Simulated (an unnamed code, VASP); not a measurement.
# ZnHgO2: VASP beside the unnamed code

```
CELL_PARAMETERS angstrom
3.25849 0.00000 0.00000
0.00000 3.25849 0.00000
0.00000 0.00000 5.08706
ATOMIC_POSITIONS crystal
Zn 0.00000 0.00000 0.00000
O 0.00000 0.50000 0.20343
O 0.50000 0.00000 0.79657
Hg 0.50000 0.50000 0.50000
```

Alike in both runs: task single point; functional r2SCAN; k mesh 6 × 6 × 4; occupations fermi-dirac, width 0.02 eV; no spin polarisation.

```csv
,VASP,unnamed code
version,VASP 6.6.1,unnamed code
potentials or method,"VASP PAW PBE potentials, release 64 (Zn, O, Hg)","plane waves, PAW"
plane-wave cutoff (eV),520,500
valence electrons in the cell,36,44
```

The unnamed code gave:

| Quantity | Value |
| --- | --- |
| pressure (GPa) | 8.8 |
| rms of the force components (eV/Å) | 0.019 |

**Question.** Estimate VASP's values.

**Answer.** Pressure (GPa): 10.4; rms of the force components (eV/Å): 0.050.

VASP's potentials were made for PBE, not for r2SCAN. VASP's potentials hold 36 valence electrons a cell and the unnamed code's 44, so a difference there can come from the potentials and not from the codes.

Neither program's run includes spin-orbit coupling.

Run times:

|  | VASP | unnamed code |
| --- | --- | --- |
| wall time | not given | 6.1 s |
| run on | 1 core | 2 threads |
| processor | AMD EPYC 9R45 (Zen 5) | Arm Neoverse V1 |
| launch command | `mpirun -np 1 vasp_std > vasp.out` | `dft run input.yaml --threads 2 --pin off --max-ram 2764MiB --backend cpu --events-out ev --progress --plain --runs-dir out` |

Each run was timed once on a shared host, so it is rough. A time includes anything else that the run computed. The unnamed code was a development build.
